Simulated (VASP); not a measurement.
Here is a VASP 6.6.1 calculation.

File INCAR:

```
PREC = Accurate
ENCUT = 520
EDIFF = 1E-6
ISMEAR = -1
SIGMA = 0.03
LREAL = F
LASPH = T
NELM = 100
ALGO = Normal
ISIF = 2
LWAVE = F
LCHARG = F
GGA = PS
NBANDS = 43
```

The input KPOINTS:

```
regular mesh
0
Gamma
  4 4 2
```

POSCAR

```
ScGaCl6
1.0
    4.3760162853      0.0000000000      0.0000000000
    0.0000000000      4.3760162853      0.0000000000
    0.0000000000      0.0000000000      9.2886524581
Sc Ga Cl
1 1 6
Direct
    0.0000000000      0.0000000000      0.0000000000
    0.0000000000      0.0000000000      0.5000000000
    0.5000000000      0.5000000000      0.0000000000
    0.5000000000      0.5000000000      0.5000000000
    0.5000000000      0.0000000000      0.1843765840
    0.5000000000      0.0000000000      0.8156234160
    0.0000000000      0.5000000000      0.1843765840
    0.0000000000      0.5000000000      0.8156234160
```

Potentials or basis: VASP PAW PBE potentials, release 64 (Sc_sv, Ga_d, Cl).

The run is started by

```bash
$ cat potpaw_PBE.64/Sc_sv/POTCAR potpaw_PBE.64/Ga_d/POTCAR potpaw_PBE.64/Cl/POTCAR > POTCAR
$ mpirun -np 1 vasp_std > vasp.out
```

(1) Estimate the largest force.

(2) Estimate the band gap on the k mesh.

(3) Estimate the pressure.

## Answers

(1) 0.008 eV/Å.

(2) zero (bands 33 and 34 overlap by 0.16 eV).

(3) 0.0 GPa.

Caveat: semilocal functionals underestimate gaps, and a narrow one can read as zero; the PAW data sets were made with another functional, which shifts forces and pressure a little.

Cost: the PBEsol single point behind this (8 atoms in its input) needed 96 s (wall time) on one MPI rank of Intel Xeon 6975P-C (Granite Rapids). The host was shared, so the time is rough.
